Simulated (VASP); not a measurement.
Runs of VASP 6.6.1 on SiO2. The structure is that of space group C2 (No. 5), or close to it. The cells are those of the table. 

```csv
cell,gap on the mesh (eV),pressure (GPa),largest force (eV/Å)
"a = 5.020, b = 5.401, c = 5.509 Å, angles 90.0, 90.0, 117.7°, 9 atoms",4.64,(a),1.95
"a = 5.020, b = 5.353, c = 5.509 Å, angles 90.0, 90.0, 118.0°, 9 atoms",4.80,(c),1.80
"a = 5.020, b = 5.210, c = 5.509 Å, angles 90.0, 90.0, 118.8°, 9 atoms",5.23,(b),1.21
"a = 5.020, b = 5.305, c = 5.509 Å, angles 90.0, 90.0, 118.2°, 9 atoms",4.95,-11.0,1.62
```

Alike in all rows: task single point; level PBE; potentials or basis VASP PAW PBE potentials, release 64 (Si, O); no spin polarisation; k mesh 6 × 6 × 4; cutoff (eV) 600; smearing gaussian 0.05 eV.

Task: Estimate the missing entries.

Result: (a) -13.7; (b) -7.9; (c) -12.4.

Caveats: forces of over 1 eV/Å act on the atoms, so gaps and moduli don't describe the material at rest; the stress differs along the axes, from -25 to -6 GPa (at least some runs); the stress differs along the axes, from -22 to -5 GPa (at least some runs); the stress differs along the axes, from -14 to -4 GPa (at least some runs); the stress differs along the axes, from -20 to -5 GPa (at least some runs).

A k mesh can miss the band edges.

Timing: 4 timed runs behind this (PBE single point; inputs of 9 atoms) took 5 to 8.1 min of wall time each, on one MPI rank of virtual AMD Turin. Launch command: `mpirun -np 1 vasp_std > vasp.out`. The hosts were shared with other jobs, which can slow a run.
